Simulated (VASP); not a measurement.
Wanted: the native input for a VASP 6.6.1 run.

- Task: single point
- Functional: PBE
- Potentials or basis: VASP PAW PBE potentials, release 64 (N, Sb, Ga_d)
- Cutoff: 520 eV
- k mesh: 4 × 8 × 4
- Occupations: fermi-dirac, width 0.02 eV
- Spin: no spin polarisation
- Dipole correction: no
- Further INCAR settings: ALGO = Normal; EDIFF = 1e-07; NBANDS = 46

The structure of Ga4SbN3 lies in POSCAR:

```
Ga4SbN3
1.0
    5.3133417884      0.0000000000      0.0327989886
    0.0000000000      3.2716370210      0.0000000000
    0.0347884352      0.0000000000      7.6961383543
N Sb Ga
3 1 4
Direct
   -0.0015689272      0.0000000000      0.2479427517
   -0.0049841884      0.5000000000      0.9015209405
    0.5006227920      0.5000000000      0.1492590550
    0.4726280512      0.0000000000      0.6187319222
    0.3489356236      0.0000000000      0.2537750908
    0.3625159770      0.5000000000      0.9143847957
    0.8751652599      0.5000000000      0.1555380815
    0.9466854120      0.0000000000      0.7588473627
```

The input as run:

INCAR

```
  PREC = Accurate
  ENCUT = 520
  EDIFF = 1E-7
  ISMEAR = -1
  SIGMA = 0.02
  LREAL = F
  LASPH = T
  NELM = 60
  ALGO = Normal
  ISIF = 2
  LWAVE = F
  LCHARG = T
  GGA = PE
  LELF = T
  LVHAR = T
  NBANDS = 46
```

KPOINTS

```
Automatic mesh
0
Gamma
  4 8 4
```

Potentials or basis: VASP PAW PBE potentials, release 64 (N, Sb, Ga_d).

The run is started by

```bash
$ cat potpaw_PBE.64/N/POTCAR potpaw_PBE.64/Sb/POTCAR potpaw_PBE.64/Ga_d/POTCAR > POTCAR
$ mpirun -np 1 vasp_std > vasp.out
```

Results of the run:

The pressure is 0.1 GPa, the largest force is 0.029 eV/Å and the band gap on the k mesh is zero (bands 36 and 37 overlap by 1.67 eV).

Caveat: spin-orbit coupling is left out, which moves the levels of the heavy elements.

It took 14 min on 1 thread of Intel Xeon 8259CL, on a shared host, peak memory 0.37 GiB.
